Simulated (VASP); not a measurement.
# CdSe (P6_3mc) in VASP: further runs, part 2 of 2

VASP 6.6.1.

## (5) Relaxation of shape and atoms at fixed volume, PBE (32.43 Å³/atom)

This run uses another cell than the first one, of 32.43 Å³/atom.

Input file INCAR:

```
ALGO = Normal
EDIFF = 1E-7
EDIFFG = -0.01
ENCUT = 500
GGA = PE
GGA_COMPAT = False
IBRION = 2
ISIF = 4
ISMEAR = 0
LASPH = True
LCHARG = False
LREAL = False
LWAVE = False
NELM = 120
NELMIN = 4
NSW = 50
PREC = Accurate
SIGMA = 0.02
```

Input file KPOINTS:

```
k-points
0
Gamma
  9 9 6
```

Input file POSCAR:

```
CdSe
1.0
    4.5103905772      0.0000000000      0.0000000000
   -2.2551952886      3.9061128209      0.0000000000
    0.0000000000      0.0000000000      7.3628227474
Cd Se
2 2
Direct
    0.3333333333      0.6666666667      0.0046359461
    0.6666666667      0.3333333333      0.5046359461
    0.3333333333      0.6666666667      0.3803640539
    0.6666666667      0.3333333333      0.8803640539
```

Potentials or basis: VASP PAW PBE potentials, release 64 (Cd, Se).

The run is started by

```
$ cat potpaw_PBE.64/Cd/POTCAR potpaw_PBE.64/Se/POTCAR > POTCAR
$ mpirun -np 1 vasp_std > vasp.out
```

OUTCAR:

```text
EDIFF = 1E-7
   EDIFFG = -0.01
   ENCUT = 500
   GGA = PE
   IBRION = 2
   ISIF = 4
   ISMEAR = 0
   LASPH = True
   LREAL = False
   NELM = 120
   NELMIN = 4
   NSW = 50
   PREC = Accurate

 ion  position               nearest neighbor table
   1  0.333  0.667  0.005-   4 2.76   4 2.76   4 2.76   3 2.77
   2  0.667  0.333  0.505-   3 2.76   3 2.76   3 2.76   4 2.77
   3  0.333  0.667  0.380-   2 2.76   2 2.76   2 2.76   1 2.77
   4  0.667  0.333  0.880-   1 2.76   1 2.76   1 2.76   2 2.77

  LATTYP: Found a hexagonal cell.
 ALAT       =     4.5103905772
 C/A-ratio  =     1.6324135618

  Lattice vectors:

 A1 = (   4.5103905772,   0.0000000000,   0.0000000000)
 A2 = (  -2.2551952886,   3.9061128209,   0.0000000000)
 A3 = (   0.0000000000,   0.0000000000,   7.3628227474)

Analysis of symmetry for initial positions (statically):
=====================================================================
 Subroutine PRICEL returns:
 Original cell was already a primitive cell.

 Routine SETGRP: Setting up the symmetry group for a
 hexagonal supercell.

[... 174 lines left out ...]
 E-fermi :   0.0252     XC(G=0):  -8.2494

 val. band max:       -0.0793624447   @ k =   0.0000   0.0000   0.0000
 cond. band min:       0.2739942590   @ k =   0.0000   0.0000   0.0000
 fundamental gap:      0.3533567037
 Fermi energy:         0.0251889055

 k-point     1 :       0.0000    0.0000    0.0000
  band No.  band energies     occupation
      1     -11.9844      2.00000
      2     -11.7205      2.00000
      3      -7.6393      2.00000
      4      -7.6351      2.00000
      5      -7.6351      2.00000
      6      -7.5908      2.00000
[... 589 lines left out ...]
     21       4.5787      0.00000
     22       6.2303      0.00000

 [... further k-points ...]

------------------------ aborting loop because EDIFF is reached ----------------------------------------

  FORCE on cell =-STRESS in cart. coord.  units (eV):
  Direction    XX          YY          ZZ          XY          YZ          ZX
  --------------------------------------------------------------------------------------
  -------------------------------------------------------------------------------------
  Total       -2.4044689     -2.4044689     -2.4037951      0.0000000      0.0000000      0.0000000
  in kB      -29.6979492    -29.6979492    -29.6896279      0.0000000      0.0000000      0.0000000
  external PRESSURE =     -29.6951755 kB  Pullay stress =       0.0000000 kB

 VOLUME and BASIS-vectors are now :
 -----------------------------------------------------------------------------
  energy-cutoff  :      500.00
  volume of cell :      129.72
      direct lattice vectors                 reciprocal lattice vectors
     4.510390577  0.000000000  0.000000000     0.221710289  0.128004495  0.000000000
    -2.255195289  3.906112821  0.000000000     0.000000000  0.256008990  0.000000000
     0.000000000  0.000000000  7.362822747     0.000000000  0.000000000  0.135817476

 POSITION                                       TOTAL-FORCE (eV/Angst)
 -----------------------------------------------------------------------------------
     -0.00000      2.60408      0.03413        -0.000000      0.000000     -0.005947
      2.25520      1.30204      3.71555         0.000000     -0.000000     -0.005947
     -0.00000      2.60408      2.80055        -0.000000     -0.000000      0.005947
      2.25520      1.30204      6.48196         0.000000      0.000000      0.005947
 -----------------------------------------------------------------------------------
    total drift:                               -0.000000      0.000000     -0.000140

  FREE ENERGIE OF THE ION-ELECTRON SYSTEM (eV)
  ---------------------------------------------------
  free  energy   TOTEN  =       -10.8956724731 eV

  energy  without entropy=      -10.8956724731  energy(sigma->0) =      -10.89567247

 reached required accuracy - stopping structural energy minimisation
```

CONTCAR:

```text
CdSe
   1.00000000000000
     4.5103905771999999    0.0000000000000000    0.0000000000000000
    -2.2551952886000000    3.9061128208999998    0.0000000000000000
     0.0000000000000000    0.0000000000000000    7.3628227474000001
  Cd              Se
     2     2
Direct
     0.3333333332999970    0.6666666667000030    0.0046359461000023
     0.6666666667000030    0.3333333332999970    0.5046359461000023
     0.3333333332999970    0.6666666667000030    0.3803640539000028
     0.6666666667000030    0.3333333332999970    0.8803640539000028

  0.00000000E+00  0.00000000E+00  0.00000000E+00
  0.00000000E+00  0.00000000E+00  0.00000000E+00
  0.00000000E+00  0.00000000E+00  0.00000000E+00
  0.00000000E+00  0.00000000E+00  0.00000000E+00
```

Wall time 4.4 min (1 thread of Oxide Virtual Turin-like, shared host); peak memory 0.28 GiB.

What came out:

```yaml
Free_energy: -10.8957 eV
Pressure_after_relaxing: -3.0 GPa
Largest_force_after_relaxing: 0.006 eV/Å
Band_gap_on_the_k_mesh: 0.35 eV
```

Forces in eV/Å, atoms in the order of the input:
```
Cd   0.000  0.000 -0.006
Cd   0.000  0.000 -0.006
Se   0.000  0.000  0.006
Se   0.000  0.000  0.006
```

Final structure:
```cif
data_structure
_symmetry_space_group_name_H-M 'P 1'
_symmetry_Int_Tables_number 1
_cell_length_a 4.5104
_cell_length_b 4.5104
_cell_length_c 7.3628
_cell_angle_alpha 90.000
_cell_angle_beta 90.000
_cell_angle_gamma 120.000
_cell_volume 129.72
loop_
_atom_site_label
_atom_site_type_symbol
_atom_site_fract_x
_atom_site_fract_y
_atom_site_fract_z
_atom_site_occupancy
Cd1 Cd 0.33333 0.66667 0.00464 1
Cd2 Cd 0.66667 0.33333 0.50464 1
Se1 Se 0.33333 0.66667 0.38036 1
Se2 Se 0.66667 0.33333 0.88036 1
```

Caveat: the relaxation stopped at its first step, so nothing moved; semilocal functionals underestimate gaps, and a narrow one can read as zero.

## (6) The runs side by side

| cell | gap on the mesh (eV) | pressure (GPa) | largest force (eV/Å) |
| --- | --- | --- | --- |
| relaxed from a = 4.247, b = 4.247, c = 6.933 Å, angles 90.0, 90.0, 120.0°, 4 atoms | 0.75 | 5.6 | 0.01 |
| relaxed from a = 4.293, b = 4.293, c = 7.008 Å, angles 90.0, 90.0, 120.0°, 4 atoms | 0.68 | 3.5 | 0.01 |
| relaxed from a = 4.469, b = 4.469, c = 7.295 Å, angles 90.0, 90.0, 120.0°, 4 atoms | 0.41 | -2.1 | - |
| relaxed from a = 4.510, b = 4.510, c = 7.363 Å, angles 90.0, 90.0, 120.0°, 4 atoms | 0.35 | -3.0 | 0.01 |

Alike in all rows: task relaxation of shape and atoms at fixed volume; level PBE; potentials or basis VASP PAW PBE potentials, release 64 (Cd, Se); no spin polarisation; k mesh 9 × 9 × 6; cutoff (eV) 500; smearing gaussian 0.02 eV.

Caveats: semilocal functionals underestimate gaps, and a narrow one can read as zero; the relaxation stopped at its first step, so nothing moved (at least some runs).

Absolute energies hang on the potentials; compare differences alone.
